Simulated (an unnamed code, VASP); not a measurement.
InP: VASP beside the unnamed code

POSCAR

```
InP
1.0
   -0.0146525000      2.9305000000      2.9305000000
    2.9305000000     -0.0146525000      2.9305000000
    2.9158475000      2.9158475000      0.0000000000
In P
1 1
Direct
    0.0000000000      0.0000000000      0.0000000000
    0.7500000000      0.7500000000      0.7500000000
```

INCAR.step1

```
PREC     = Accurate       # precision mode
ENCUT    = 520            # plane-wave cutoff, eV
ISMEAR   = 0              # smearing method
SIGMA    = 0.05           # smearing width, eV
LREAL    = False          # projectors in reciprocal space
LASPH    = True           # aspherical terms in the spheres
NELM     = 100            # most SCF steps
NBANDS   = 16             # bands
GGA      = PE             # functional
ALGO     = Normal         # electronic algorithm
EDIFF    = 1E-4           # SCF threshold, eV
LWAVE    = True           # write WAVECAR
LCHARG   = False          # write CHGCAR
```

The input INCAR.step2:

```
PREC     = Accurate       # precision mode
ENCUT    = 520            # plane-wave cutoff, eV
EDIFF    = 1E-6           # SCF threshold, eV
ISMEAR   = 0              # smearing method
SIGMA    = 0.05           # smearing width, eV
LREAL    = False          # projectors in reciprocal space
LASPH    = True           # aspherical terms in the spheres
NELM     = 100            # most SCF steps
ALGO     = Normal         # electronic algorithm
ISIF     = 2              # what is computed and relaxed
LWAVE    = False          # write WAVECAR
LCHARG   = False          # write CHGCAR
METAGGA  = R2SCAN         # meta-GGA
LMIXTAU  = True         
NBANDS   = 16             # bands
ISTART   = 1
```

File KPOINTS:

```
Automatic mesh
0
Gamma
  8 8 8
```

Input for the unnamed code:

```yaml
crystal:
  lattice:
    - [-0.0146525, 2.9305, 2.9305]
    - [2.9305, -0.0146525, 2.9305]
    - [2.9158475, 2.9158475, 0.0]
  atoms:
    - { symbol: In, position: [0.0, 0.0, 0.0] }
    - { symbol: P, position: [0.75, 0.75, 0.75] }
basis:
  ecutwfc: 500
kpoints:
  mp_grid: { grid: [8, 8, 8] }
hamiltonian:
  xc: r2scan
scf:
  occupations: { method: gaussian, width: 0.05 }
output:
  forces: true
  stress: true
  eigenvalues: true
  write_density: true
  write_potential: true
  elf: true
  volumetric_format: npy
```

Change from the starting cell: strain -0.0100 x Voigt [0, 0, 0, 0, 0, 1], atoms carried along.

Alike in both runs: task single point; functional r2SCAN; k mesh 8 × 8 × 8; occupations gaussian, width 0.05 eV; no spin polarisation.

|  | VASP | unnamed code |
| --- | --- | --- |
| version | VASP 6.6.1 | unnamed code |
| potentials or method | VASP PAW PBE potentials, release 64 (In_d, P), cutoff 520 eV | scalar-relativistic, plane waves, PAW |
| valence electrons in the cell | 18 | 18 |

The unnamed code gave:

```
gap on the k mesh at the Fermi level (eV)                     : 1.15
least direct gap on the mesh (eV)                             : 1.15
pressure (GPa)                                                : 1.7
traceless stress, the component that is largest in VASP (GPa) : 0.75
rms of the force components (eV/Å)                            : 0.050
```

Which values does VASP return?

gap on the k mesh at the Fermi level (eV): 1.15; least direct gap on the mesh (eV): 1.15; pressure (GPa): 1.6; traceless stress, the component that is largest in VASP (GPa): 0.75; rms of the force components (eV/Å): 0.049.

VASP's potentials were made for PBE, not for r2SCAN. Atom by atom the forces differ by 0.001 eV/Å (rms over components). With one functional, cell and mesh, what is left measures potentials, basis and numerics.

Time and hardware:

- unnamed code: 22 s of wall time on 1 thread of an AMD EPYC (Zen 3), started by `dft run input.yaml --threads 1 --pin off --max-ram 2560MiB --backend cpu --events-out ev --progress --plain --runs-dir out`.

Each time is that of a single run on a shared host, so it is rough. A time includes anything else that the run computed. The unnamed code was a development build. These times show the scale of the cost.
